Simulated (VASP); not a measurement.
Set up this calculation in VASP 6.6.1, as the native input.

```yaml
Task: single point
Functional: r2SCAN
Potentials_or_basis: VASP PAW PBE potentials, release 64 (Pt, K_sv)
Cutoff: 520 eV
k_mesh: 10 × 10 × 5
Occupations: fermi-dirac, width 0.05 eV
Spin: no spin polarisation
Dipole_correction: no
Further_INCAR_settings: ALGO = Normal; EDIFF = 1e-06; NBANDS = 16
```

Crystal: KPt.

```
Pt K
1.0
     2.73824    0.00000    0.00000
    -1.36912    2.37138    0.00000
     0.00000    0.00000    4.92300
Pt K
1 1
Direct
  0.66667 0.33333 0.00000
  0.00000 0.00000 0.50000
```

One way to write it, as run:

POSCAR

```
KPt
1.0
    2.7382360383      0.0000000000      0.0000000000
   -1.3691180191      2.3713819707      0.0000000000
    0.0000000000      0.0000000000      4.9230006081
Pt K
1 1
Direct
    0.6666666667      0.3333333333      0.0000000000
    0.0000000000      0.0000000000      0.5000000000
```

INCAR.step1

```
SYSTEM = KPt
  PREC = Accurate
  ENCUT = 520
  ISMEAR = -1
  SIGMA = 0.05
  LREAL = .False.
  LASPH = .True.
  NELM = 80
  NBANDS = 16
  GGA = PE
  ALGO = Normal
  EDIFF = 1E-4
  LWAVE = .True.
  LCHARG = .False.
```

INCAR.step2

```
SYSTEM = KPt
  PREC = Accurate
  ENCUT = 520
  EDIFF = 1E-6
  ISMEAR = -1
  SIGMA = 0.05
  LREAL = .False.
  LASPH = .True.
  NELM = 80
  ALGO = Normal
  ISIF = 2
  LWAVE = .False.
  LCHARG = .True.
  METAGGA = R2SCAN
  LMIXTAU = .True.
  LELF = .True.
  LVHAR = .True.
  NBANDS = 16
  ISTART = 1
```

KPOINTS

```
Automatic mesh
0
Gamma
  10 10 5
  0 0 0
```

Potentials or basis: VASP PAW PBE potentials, release 64 (Pt, K_sv).

The run is started by

```bash
$ cat potpaw_PBE.64/Pt/POTCAR potpaw_PBE.64/K_sv/POTCAR > POTCAR
$ cp INCAR.step1 INCAR
$ mpirun -np 1 vasp_std > vasp.out
$ cp INCAR.step2 INCAR
$ mpirun -np 1 vasp_std > vasp.out
```

It gave:

| Property | Result |
| --- | --- |
| Pressure | 31.1 GPa |
| Band gap on the k mesh | zero (an odd number of electrons rules out a gap without spin polarisation) |

Caveat: the cell stands under pressure; the PAW data sets were made with another functional, which shifts forces and pressure a little; spin-orbit coupling is left out, which moves the levels of the heavy elements.

It took 63 s on 1 thread of Intel Xeon 6975P-C, with other jobs on the host, peak memory 0.16 GiB.
